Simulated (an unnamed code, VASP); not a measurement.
**One calculation of Hf, two programs**

INCAR

```
SYSTEM = Hf
PREC = Accurate ; ENCUT = 600
EDIFF = 1E-6 ; ISMEAR = -1
SIGMA = 0.1 ; LREAL = .False.
LASPH = .True. ; NELM = 80
ALGO = Normal ; ISIF = 3
LWAVE = .False. ; LCHARG = .False.
GGA = CA ; IBRION = 2
NSW = 80 ; EDIFFG = -0.01
```

File KPOINTS:

```
regular mesh
0
Gamma
  7 7 10
  0 0 0
```

File POSCAR:

```
Hf
1.0
    5.0195555627      0.0000000000      0.0000000000
   -2.5097777813      4.3470626330      0.0000000000
    0.0000000000      0.0000000000      3.0769875599
Hf
3
Direct
    0.0000000000      0.0000000000      0.0000000000
    0.3333333333      0.6666666667      0.5000000000
    0.6666666667      0.3333333333      0.5000000000
```

Input for the unnamed code:

```yaml
crystal:
  lattice:
    - [5.0195555627, 0.0, 0.0]
    - [-2.5097777813, 4.347062633, 0.0]
    - [0.0, 0.0, 3.0769875599]
  atoms:
    - { symbol: Hf, position: [0.0, 0.0, 0.0] }
    - { symbol: Hf, position: [0.3333333333, 0.6666666667, 0.5] }
    - { symbol: Hf, position: [0.6666666667, 0.3333333333, 0.5] }
hamiltonian:
  xc: lda
  pseudopotentials:
    kind: paw
    paw:
      Hf: "pseudopotentials/Hf.paw"
basis:
  ecutwfc: 420
  fft_grid_basis: typed
kpoints:
  mp_grid: { grid: [7, 7, 10], shift: [0, 0, 0] }
magnetization:
  spin_polarized: false
scf:
  occupations: { method: fermi_dirac, width: 0.1 }
relax:
  max_steps: 60
  f_tol: 0.01
  cell: {}
```

Alike in both runs: task relaxation of cell and atoms; functional LDA; k mesh 7 × 7 × 10; occupations fermi-dirac, width 0.1 eV; no spin polarisation.

|  | VASP | unnamed code |
| --- | --- | --- |
| version | VASP 6.6.1 | unnamed code |
| potentials or method | VASP PAW LDA potentials, release 64 (Hf_pv), cutoff 600 eV | plane waves (420 eV) with PAW, scalar-relativistic |
| valence electrons in the cell | 30 | 78 |

The unnamed code gave:

```
relaxed volume (Å³/atom)                                     : 20.63
relaxed cell length with the largest relative difference (Å) : 3.028
```

Question: Which values does VASP return?

Answer: Relaxed volume (Å³/atom): 20.64; relaxed cell length with the largest relative difference (Å): 3.031.

LDA's correlation is that of Perdew and Zunger in VASP and of Perdew and Wang (1992) in the unnamed code. VASP's potentials hold 30 valence electrons a cell and the unnamed code's 78, so a difference there can come from the potentials and not from the codes.

Neither program's run includes spin-orbit coupling.

Run times:

- unnamed code: 25 s of wall time on 2 threads of an Arm Neoverse V1.

Each time is that of a single run on a shared host, so it is rough. The unnamed code's time covers its whole relaxation, of 6 steps. The unnamed code was a development build.
